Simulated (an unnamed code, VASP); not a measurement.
# One calculation of Hf3S5, two programs

```
Hf S
1.0
     0.00000    4.56835    4.56835
     4.56835    0.00000    4.56835
     4.56835    4.56835    0.00000
Hf S
3 5
Direct
  0.50000 0.50000 0.50000
  0.25000 0.25000 0.25000
  0.75000 0.75000 0.75000
  0.12056 0.12056 0.12056
  0.12056 0.12056 0.63831
  0.12056 0.63831 0.12056
  0.63831 0.12056 0.12056
  0.00000 0.00000 0.00000
```

Alike in both runs: task relaxation of cell and atoms; functional PBE; k mesh 3 × 3 × 3; occupations gaussian, width 0.2 eV; no spin polarisation.

|  | VASP | unnamed code |
| --- | --- | --- |
| version | VASP 6.6.1 | unnamed code |
| potentials or method | VASP PAW PBE potentials, release 64 (Hf_pv, S) | scalar-relativistic, plane waves, PAW |
| plane-wave cutoff (eV) | 600 | 420 |
| valence electrons in the cell | 60 | 108 |

|  | VASP | unnamed code | unnamed code less VASP |
| --- | --- | --- | --- |
| gap on the k mesh at the Fermi level, each at its own relaxed structure (eV) | none | none | - |
| relaxed volume (Å³/atom) | 35.49 | 35.01 | -0.481 |
| relaxed length of the cell vector where the two differ most in proportion (Å) | 7.378 | 7.344 | -0.0335 |

A gap of «none» marks a metal or a gap that the smearing closes. VASP's potentials hold 60 valence electrons a cell and the unnamed code's 108, so a difference there can come from the potentials and not from the codes.

The k mesh is coarse, so the values compare programs but aren't converged. Spin-orbit coupling is off throughout. Noted on VASP's run: the volume moved by over 15 %.

Cost of the runs:

- unnamed code: 45 s of wall time on 1 thread of an Arm Neoverse V2, started by `dft run input.yaml --threads 1 --pin off --max-ram 2560MiB --backend cpu --events-out ev --progress --plain --runs-dir out`.

Each run was timed once on a shared host, so it is rough. The unnamed code's time covers its whole relaxation, of 6 steps. The unnamed code was a development build. These times show the scale of the cost.
